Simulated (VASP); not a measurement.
Hg: single point with PBEsol

The system is Hg.

```xyz
3
Lattice="0.0000 3.6903 3.6903 3.6903 0.0000 3.6903 3.6903 3.6903 0.0000" Properties=species:S:1:pos:R:3 pbc="T T T"
Hg    1.8452    1.8452    1.8452
Hg    5.5355    5.5355    5.5355
Hg    3.6903    3.6903    3.6903
```

| Item | Value |
| --- | --- |
| Program | VASP 6.6.1 |
| Task | single point |
| Functional | PBEsol |
| Potentials or basis | VASP PAW PBE potentials, release 64 (Hg) |
| Cutoff | 500 eV |
| k mesh | 6 × 6 × 6 |
| Occupations | fermi-dirac, width 0.1 eV |
| Spin | no spin polarisation |

```json
{"Pressure": "-2.4 GPa", "Band gap on the k mesh": "zero (bands 18 and 19 overlap by 1.62 eV)"}
```

Levels at points of the mesh, in eV from the Fermi level:
```csv
k point,band 15,band 16,band 17,band 18,band 19,band 20,band 21,band 22
"(0.00, 0.00, 0.00)",-5.81,-5.81,-0.49,1.29,3.39,3.39,3.39,3.97
"(0.50, 0.00, 0.00)",-5.76,-4.65,-4.32,-0.16,2.21,2.21,3.37,4.21
"(0.50, 0.50, 0.00)",-5.69,-4.09,-3.71,-1.54,0.11,0.11,2.91,8.34
```

Wall time 32 s on 1 thread of Intel(R) Xeon(R) Platinum 8259CL CPU @ 2.50GHz (Skylake/Cascade Lake), on a shared host, peak memory 0.24 GiB.

Caveat: the PAW data sets were made with another functional, which shifts forces and pressure a little; spin-orbit coupling is left out, which moves the levels of the heavy elements.
